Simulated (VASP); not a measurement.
# BiBrN (a cell with a defect) in VASP: single point with PBE

Aim: the single point of BiBrN (a cell with a defect) with PBE.

Everything below comes from runs of VASP 6.6.1. Logs are shortened: lines on timing, memory, paths and dates and some standing lists are left out, and cuts for length are marked.

### 1 The cell of the first run

The cell holds a defect, 6 atoms: a = 3.867 Å, b = 3.758 Å, c = 8.071 Å, α = 88.62°, β = 88.99°, γ = 89.55°.

### 2 Single point, PBE

File POSCAR:

```
BiBrN
1.0
    3.8668970000      0.0147960000      0.0340360000
    0.0147960000      3.7579100000      0.0461690000
    0.0704160000      0.0955170000      8.0700090000
Bi N Br
2 2 2
Direct
    0.0157800000      0.5030410000      0.1550480000
    0.0058840000      0.9991580000      0.9984560000
    0.5017140000      0.0107180000      0.8566380000
    0.5083020000      0.5083440000      0.9943750000
    0.0082310000      0.5028720000      0.6543980000
    0.4911840000      0.9984970000      0.3422430000
```

File INCAR.step1:

```
SYSTEM = BiBrN
PREC = Accurate ; ENCUT = 520
EDIFF = 1E-6 ; ISMEAR = -1
SIGMA = 0.1 ; LREAL = .False.
LASPH = .True. ; NELM = 100
ALGO = Normal ; ISIF = 2
LWAVE = .False. ; LCHARG = .True.
GGA = PE ; NBANDS = 36
NELECT = 55.0
```

File KPOINTS.step1:

```
Automatic mesh
0
Gamma
  5 5 3
  0.5 0.5 0.5
```

File INCAR.step2:

```
SYSTEM = BiBrN
PREC = Accurate ; ENCUT = 520
EDIFF = 1E-6 ; ISMEAR = -5
SIGMA = 0.1 ; LREAL = .False.
LASPH = .True. ; NELM = 100
ALGO = Normal ; ISIF = 2
LWAVE = .False. ; LCHARG = .False.
GGA = PE ; LORBIT = 11
NBANDS = 36 ; NEDOS = 1001
ICHARG = 11 ; NELECT = 55.0
```

File KPOINTS.step2:

```
Automatic mesh
0
Gamma
  8 8 5
  0 0 0
```

Potentials or basis: VASP PAW PBE potentials, release 64 (Bi_d, N, Br).

Launch:

```
$ cat potpaw_PBE.64/Bi_d/POTCAR potpaw_PBE.64/N/POTCAR potpaw_PBE.64/Br/POTCAR > POTCAR
$ cp INCAR.step1 INCAR
$ cp KPOINTS.step1 KPOINTS
$ mpirun -np 1 vasp_std > vasp.out
$ cp INCAR.step2 INCAR
$ cp KPOINTS.step2 KPOINTS
$ mpirun -np 1 vasp_std > vasp.out
```

OUTCAR:

```text
SYSTEM = BiBrN
   PREC = Accurate
   ENCUT = 520
   EDIFF = 1E-6
   ISMEAR = -5
   LREAL = .False.
   LASPH = .True.
   NELM = 100
   ISIF = 2
   GGA = PE
   LORBIT = 11
   ICHARG = 11
   NELECT = 55.0

 ion  position               nearest neighbor table
   1  0.016  0.503  0.155-   2 2.23   4 2.29   2 2.30   4 2.37   6 3.03   6 3.07   6 3.13   6 3.14

   2  0.006  0.999  0.998-   3 2.22   1 2.23   3 2.28   1 2.30   4 2.67   4 2.68   4 2.70   4 2.74
                             5 3.32
   3  0.502  0.011  0.857-   2 2.22   2 2.28
   4  0.508  0.508  0.994-   1 2.29   1 2.37   2 2.67   2 2.68   2 2.70   2 2.74
   5  0.008  0.503  0.654-   2 3.32
   6  0.491  0.998  0.342-   1 3.03   1 3.07   1 3.13   1 3.14

  LATTYP: Found a triclinic cell.
 ALAT       =     8.0708814370
 B/A-ratio  =     0.4656520798
 C/A-ratio  =     0.4791391280
 COS(alpha) =     0.0078707396
 COS(beta)  =     0.0175701101
 COS(gamma) =     0.0241515991

  Lattice vectors:

 A1 = (  -0.0704160000,  -0.0955170000,  -8.0700090000)
 A2 = (  -0.0147960000,  -3.7579100000,  -0.0461690000)
 A3 = (  -3.8668970000,  -0.0147960000,  -0.0340360000)

Analysis of symmetry for initial positions (statically):
=====================================================================
 Subroutine PRICEL returns:
 Original cell was already a primitive cell.

 Routine SETGRP: Setting up the symmetry group for a
 triclinic supercell.

 Subroutine GETGRP returns: Found  1 space group operations
 (whereof  1 operations were pure point group operations)
 out of a pool of  2 trial point group operations.

The static configuration has the point symmetry C_1 .

Analysis of symmetry for dynamics (positions and initial velocities):
=====================================================================
 Subroutine PRICEL returns:
 Original cell was already a primitive cell.

 Routine SETGRP: Setting up the symmetry group for a
 triclinic supercell.

 Subroutine GETGRP returns: Found  1 space group operations
 (whereof  1 operations were pure point group operations)
 out of a pool of  2 trial point group operations.

The dynamic configuration has the point symmetry C_1 .

 Subroutine INISYM returns: Found  1 space group operations
 (whereof  1 operations are pure point group operations),
 and found     1 'primitive' translations

----------------------------------------------------------------------------------------

                                     Primitive cell

  volume of cell :     117.2412

  direct lattice vectors                    reciprocal lattice vectors
     3.866897000  0.014796000  0.034036000     0.258628836 -0.000990717 -0.002244976
     0.014796000  3.757910000  0.046169000    -0.000990717  0.266147858 -0.003141494
     0.070416000  0.095517000  8.070009000    -0.001085123 -0.001518469  0.123943040

  length of vectors
     3.867075094  3.758222727  8.070881437     0.258640476  0.266168242  0.123957091

  position of ions in fractional coordinates (direct lattice)
     0.015780000  0.503041000  0.155048000
     0.005884000  0.999158000  0.998456000
     0.501714000  0.010718000  0.856638000
     0.508302000  0.508344000  0.994375000
     0.008231000  0.502872000  0.654398000
     0.491184000  0.998497000  0.342243000

  ion indices of the primitive-cell ions
   primitive index   ion index
                 1           1
                 2           2
                 3           3
                 4           4
                 5           5
                 6           6

----------------------------------------------------------------------------------------

 KPOINTS: Automatic mesh

Automatic generation of k-mesh.
 Grid dimensions read from file:
 generate k-points for:    8    8    5

 Generating k-lattice:

  Cartesian coordinates                     Fractional coordinates (reciprocal lattice)
     0.032328604 -0.000123840 -0.000280622     0.125000000 -0.000000000  0.000000000
    -0.000123840  0.033268482 -0.000392687    -0.000000000  0.125000000  0.000000000
    -0.000217025 -0.000303694  0.024788608    -0.000000000  0.000000000  0.200000000

  Length of vectors
     0.032330060  0.033271030  0.024791418

  Shift w.r.t. Gamma in fractional coordinates (k-lattice)
     0.000000000  0.000000000  0.000000000

 TETIRR: Found    960 inequivalent tetrahedra from     1920

 Subroutine IBZKPT returns following result:
 ===========================================

 Found    162 irreducible k-points:

 Following reciprocal coordinates:
            Coordinates               Weight
  0.000000  0.000000  0.000000      1.000000
  0.125000 -0.000000  0.000000      2.000000
  0.250000 -0.000000  0.000000      2.000000
  0.375000  0.000000 -0.000000      2.000000
  0.500000 -0.000000  0.000000      1.000000
 -0.000000  0.125000  0.000000      2.000000
[... 16 lines left out ...]
  0.125000  0.375000  0.000000      2.000000
  0.250000  0.375000  0.000000      2.000000
 [... further k-points ...]
   k-points           NKPTS =    162   k-points in BZ     NKDIM =    162   number of bands    NBANDS=     36
   number of dos      NEDOS =   1001   number of ions     NIONS =      6
   total plane-waves  NPLWV =  50400
   dimension x,y,z NGX =    30 NGY =   28 NGZ =   60
   dimension x,y,z NGXF=    60 NGYF=   56 NGZF=  120
   ions per type =               2   2   2
   NGX,Y,Z   is equivalent  to a cutoff of  12.90, 12.39, 12.36 a.u.
   NGXF,Y,Z  is equivalent  to a cutoff of  25.79, 24.77, 24.72 a.u.
 SYSTEM =  BiBrN
   PREC   = accura    normal or accurate (medium, high low for compatibility)
   ISTART =      0    job   : 0-new  1-cont  2-samecut
   ICHARG =     11    charge: 1-file 2-atom 10-const
   ISPIN  =      1    spin polarized calculation?
   LNONCOLLINEAR =      F non collinear calculations
   LSORBIT =      F    spin-orbit coupling
   LASPH  =      T    aspherical Exc in radial PAW
   ENCUT  =  520.0 eV  38.22 Ry    6.18 a.u.   7.19  6.99 15.01*2*pi/ulx,y,z
   NELM   =    100;   NELMIN=  2; NELMDL=  0     # of ELM steps
   EDIFF  = 0.1E-05   stopping-criterion for ELM
   LREAL  =      F    real-space projection
   EDIFFG = 0.1E-04   stopping-criterion for IOM
   NSW    =      0    number of steps for IOM
   IBRION =     -1    ionic relax: 0-MD 1-quasi-New 2-CG
   NFREE  =      0    steps in history (QN), initial steepest desc. (CG)
   ISIF   =      2    stress and relaxation
   ISYM   =      2    0-nonsym 1-usesym 2-fastsym
   POTIM  = 0.5000    time-step for ionic-motion
   TEBEG  =    0.0;   TEEND  =   0.0 temperature during run
   PSTRESS=    0.0 pullay stress
   NELECT =      55.0000    total number of electrons
   NUPDOWN=      -1.0000    fix difference up-down
   EMIN   =  10.00;   EMAX   =-10.00  energy-range for DOS
   EFERMI =   0.00;   METHOD = LEGACY
   ISMEAR =    -5;   SIGMA  =   0.10  broadening in eV -4-tet -1-fermi 0-gaus
   EFERMI_NEDOS =   21; number of points for ismear=-14 and -15
   IALGO  =     38    algorithm
   IMIX   =      4    mixing-type and parameters
     AMIX     =   0.40;   BMIX     =  1.00
     AMIX_MAG =   1.60;   BMIX_MAG =  1.00
  volume/ion in A,a.u.               =      19.54       131.86
  Fermi-wavevector in a.u.,A,eV,Ry     =   1.272044  2.403816 22.015548  1.618097
  Thomas-Fermi vector in A             =   2.404944
   LORBIT       =     11    0 simple, 1 ext, 2 COOP (PROOUT), +10 PAW based schemes
   GGA     = PE    functional components
   LHFCALC =     F    Hartree Fock is set to
   AEXX    =    0.0000 exact exchange contribution
   IVDW    =     0    specifies the selected vdW correction
   LEPSILON=     F    determine dielectric tensor
   LRPA    =     F    only Hartree local field effects (RPA)
 non-spin polarized calculation
 Fermi weights with tetrahedron method with Bloechl corrections
  energy-cutoff  :      520.00
  volume of cell :      117.24
 maximum number of plane-waves:      3179
 NGX is ok and might be reduce to    30

 number of electron      55.0000000 magnetization

 Free energy of the ion-electron system (eV)
  ---------------------------------------------------
  ext. energy  EPLUGINS =         0.00000000
  ---------------------------------------------------
  free energy    TOTEN  =        -6.96452093 eV

  energy without entropy =       -6.96452093  energy(sigma->0) =       -6.96452093

 E-fermi :   6.1954     XC(G=0): -10.4095

 val. band max:        6.2084683460   @ k =   0.1250   0.3750   0.2000
 cond. band min:       6.2113123533   @ k =  -0.1250   0.2500   0.4000
 fundamental gap:      0.0028440073
 Fermi energy:         6.1953910234

 k-point     1 :       0.0000    0.0000    0.0000
  band No.  band energies     occupation
      1     -20.2361      2.00000
      2     -19.4907      2.00000
      3     -19.2990      2.00000
      4     -19.0491      2.00000
      5     -18.4536      2.00000
      6     -17.9057      2.00000
[... 28 lines left out ...]
     35      13.0619      0.00000
     36      13.4535      0.00000

 k-point     2 :       0.1250   -0.0000    0.0000
  band No.  band energies     occupation
      1     -20.2355      2.00000
      2     -19.4862      2.00000
      3     -19.2973      2.00000
      4     -19.0540      2.00000
      5     -18.4608      2.00000
      6     -17.9160      2.00000
[... 28 lines left out ...]
     35      12.7394      0.00000
     36      13.9977      0.00000

 k-point     3 :       0.2500   -0.0000    0.0000
  band No.  band energies     occupation
      1     -20.2342      2.00000
      2     -19.4753      2.00000
      3     -19.2929      2.00000
      4     -19.0659      2.00000
      5     -18.4778      2.00000
      6     -17.9397      2.00000
[... 28 lines left out ...]
     35      13.1124      0.00000
     36      14.3044      0.00000

 k-point     4 :       0.3750    0.0000   -0.0000
  band No.  band energies     occupation
      1     -20.2329      2.00000
      2     -19.4648      2.00000
      3     -19.2884      2.00000
      4     -19.0778      2.00000
      5     -18.4944      2.00000
      6     -17.9624      2.00000
[... 28 lines left out ...]
     35      14.0555      0.00000
     36      14.6111      0.00000

 k-point     5 :       0.5000   -0.0000    0.0000
  band No.  band energies     occupation
      1     -20.2323      2.00000
      2     -19.4605      2.00000
      3     -19.2865      2.00000
      4     -19.0827      2.00000
      5     -18.5011      2.00000
      6     -17.9715      2.00000
[... 655 lines left out ...]
 k-point    22 :      -0.0000    0.3750    0.0000
  band No.  band energies     occupation
      1     -20.3333      2.00000
      2     -19.8752      2.00000
      3     -19.0000      2.00000
      4     -18.7168      2.00000
      5     -18.5076      2.00000
      6     -18.0784      2.00000
[... 28 lines left out ...]
     35      14.0218      0.00000
     36      14.8285      0.00000

 k-point    23 :       0.1250    0.3750    0.0000
  band No.  band energies     occupation
      1     -20.3326      2.00000
      2     -19.8737      2.00000
      3     -19.0092      2.00000
      4     -18.7254      2.00000
      5     -18.5035      2.00000
      6     -18.0721      2.00000
[... 28 lines left out ...]
     35      14.2426      0.00000
     36      14.8060      0.00000

 k-point    24 :       0.2500    0.3750    0.0000
  band No.  band energies     occupation
      1     -20.3307      2.00000
      2     -19.8701      2.00000
      3     -19.0305      2.00000
      4     -18.7459      2.00000
      5     -18.4941      2.00000
      6     -18.0567      2.00000
[... 28 lines left out ...]
     35      14.2439      0.00000
     36      14.8648      0.00000

 [... further k-points ...]
[... 5 lines left out ...]
  --------------------------------------------------------------------------------------
  -------------------------------------------------------------------------------------
  Total       21.8236245     69.6734088     35.2423203     -0.1253407     -3.5450972      0.2255965
  in kB      298.2340121    952.1324128    481.6092112     -1.7128628    -48.4460571      3.0829226
  external PRESSURE =     577.3252120 kB  Pullay stress =       0.0000000 kB

 VOLUME and BASIS-vectors are now :
 -----------------------------------------------------------------------------
  energy-cutoff  :      520.00
  volume of cell :      117.24
      direct lattice vectors                 reciprocal lattice vectors
     3.866897000  0.014796000  0.034036000     0.258628836 -0.000990717 -0.002244976
     0.014796000  3.757910000  0.046169000    -0.000990717  0.266147858 -0.003141494
     0.070416000  0.095517000  8.070009000    -0.001085123 -0.001518469  0.123943040

 POSITION                                       TOTAL-FORCE (eV/Angst)
 -----------------------------------------------------------------------------------
      0.07938      1.90543      1.27500         0.215336     -3.257948     17.205715
      0.10784      3.85020      8.10388        -1.004518      3.373053    -18.097764
      2.00056      0.12952      6.93065         0.456842     -0.234945      1.131771
      2.04309      2.01281      8.06539         0.076804      0.167972     -1.408255
      0.08535      1.95238      5.30449         0.001108      0.012413      0.064006
      1.93823      3.79222      2.82472         0.254429     -0.060544      1.104527
 -----------------------------------------------------------------------------------
    total drift:                               -0.002309     -0.003311     -0.001378

  FREE ENERGIE OF THE ION-ELECTRON SYSTEM (eV)
  ---------------------------------------------------
  free  energy   TOTEN  =        -6.9645209273 eV

  energy  without entropy=       -6.9645209273  energy(sigma->0) =       -6.96452093

 total charge

# of ion       s       p       d       tot
------------------------------------------
    1        1.606   1.817  10.138  13.561
    2        1.560   1.761  10.155  13.476
    3        1.379   2.094   0.000   3.473
    4        1.356   2.202   0.000   3.558
    5        1.621   3.283   0.008   4.912
    6        1.630   3.309   0.026   4.965
--------------------------------------------------
tot          9.153  14.465  20.327  43.945
```

Run time: 8 min. Hardware: 1 thread of Intel Xeon Platinum 8259CL at 2.50GHz (Skylake/Cascade Lake), shared host; peak memory 0.64 GiB.

What came out:

```
Valence electrons inside the program's atomic spheres : Bi 13.56, 13.48; N 3.47, 3.56; Br 4.91, 4.96
```

Caveat: the cell carries a net charge on a neutralising background, which shifts energy and pressure; the cell is charged against a uniform background, so pressure and absolute levels hang on convention; spin-orbit coupling is left out, which moves the levels of the heavy elements; an odd number of electrons without spin polarisation forces a metal; a magnetic or distorted state may lie lower; tetrahedron occupations give inexact forces and stress in metals.
